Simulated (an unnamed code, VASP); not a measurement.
Two plane-wave programs on FeCo4

```
Fe Co
1.0
     2.49583    0.00000    0.00000
    -1.24791    2.16145    0.00000
     0.00000    0.00000   19.71622
Fe Co
2 8
Direct
  0.33333 0.66667 0.25000
  0.66667 0.33333 0.75000
  0.33333 0.66667 0.05000
  0.33333 0.66667 0.45000
  0.33333 0.66667 0.65000
  0.33333 0.66667 0.85000
  0.66667 0.33333 0.15000
  0.66667 0.33333 0.35000
  0.66667 0.33333 0.55000
  0.66667 0.33333 0.95000
```

Alike in both runs: task single point; functional PBE; k mesh 6 × 6 × 1; occupations gaussian, width 0.1 eV; collinear spin.

|  | VASP | unnamed code |
| --- | --- | --- |
| version | VASP 6.6.1 | unnamed code |
| potentials or method | VASP PAW PBE potentials, release 64 (Fe_sv, Co_sv) | scalar-relativistic, plane waves, PAW |
| plane-wave cutoff (eV) | 690 | 420 |
| valence electrons in the cell | 168 | 168 |

The unnamed code gave:

* gap on the k mesh at the Fermi level (eV): none
* pressure (GPa): 9.1
* traceless stress, the component that is largest in VASP (GPa): 7.80
* rms of the force components (eV/Å): 0.155
* net moment per atom (μB): 1.78
* size of the moment on the site where the two differ most (μB): 2.33

Q: Estimate VASP's values.

A: gap on the k mesh at the Fermi level (eV): none; pressure (GPa): 7.6; traceless stress, the component that is largest in VASP (GPa): 7.74; rms of the force components (eV/Å): 0.147; net moment per atom (μB): 1.77; size of the moment on the site where the two differ most (μB): 2.27.

Site moments also hang on the region over which each program counts them. Atom by atom the forces differ by 0.009 eV/Å (rms over components). A gap of «none» marks a metal or a gap that the smearing closes.

The k mesh is coarse, so the values compare programs but aren't converged.

Cost of the runs:

- unnamed code: 17 s of wall time on 1 thread of an Intel Xeon at 2.7 GHz, started by `dft run input.yaml --threads 1 --pin off --max-ram 2560MiB --backend cpu --events-out ev --progress --plain --runs-dir out`.

Each time is that of a single run on a host shared with other jobs, which can slow it. A time includes anything else that the run computed. The unnamed code was a development build.
